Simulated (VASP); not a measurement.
TiOs3:

```
CELL_PARAMETERS angstrom
3.89000 0.00000 0.00000
0.00000 3.89000 0.00000
0.00000 0.00000 3.89000
ATOMIC_POSITIONS crystal
Ti 0.00000 0.00000 0.00000
Os 0.00000 0.50000 0.50000
Os 0.50000 0.00000 0.50000
Os 0.50000 0.50000 0.00000
```

- Program: VASP 6.6.1
- Task: relaxation of cell and atoms
- Functional: PBEsol
- Potentials or basis: VASP PAW PBE potentials, release 64 (Ti_sv, Os)
- Cutoff: 600 eV
- k mesh: 6 × 6 × 6
- Occupations: fermi-dirac, width 0.05 eV
- Spin: no spin polarisation

At the start: pressure -11.0 GPa; volume 14.72 Å³/atom.

Question: Where does the relaxation end?

Answer: Over 4 steps the energy falls by 17.9 meV/atom and the volume is 14.21 Å³/atom (-3.4 %); space group Pm-3m (No. 221, to 0.1 Å) before and after.

The path:
```csv
step,energy change (eV),largest force (eV/Å),pressure (GPa),volume (Å³)
1,0.0000,0.0000,-10.97,58.86
2,0.8010,0.0000,50.56,50.69
3,-0.0715,0.0000,-0.57,56.94
4,-0.0716,0.0000,-0.10,56.86
```

Final structure:
```
CELL_PARAMETERS angstrom
3.84524 0.00000 0.00000
0.00000 3.84524 0.00000
0.00000 0.00000 3.84524
ATOMIC_POSITIONS crystal
Ti 0.00000 0.00000 0.00000
Os 0.00000 0.50000 0.50000
Os 0.50000 0.00000 0.50000
Os 0.50000 0.50000 0.00000
```

Caveat: the PAW data sets were made with another functional, which shifts forces and pressure a little.

The PBEsol cell relaxation behind this (4 atoms in its input) took 80 s on one MPI rank of Intel Xeon 8481C. Launch command: `mpirun -np 1 vasp_std > vasp.out`. The host was shared, so the time is rough.
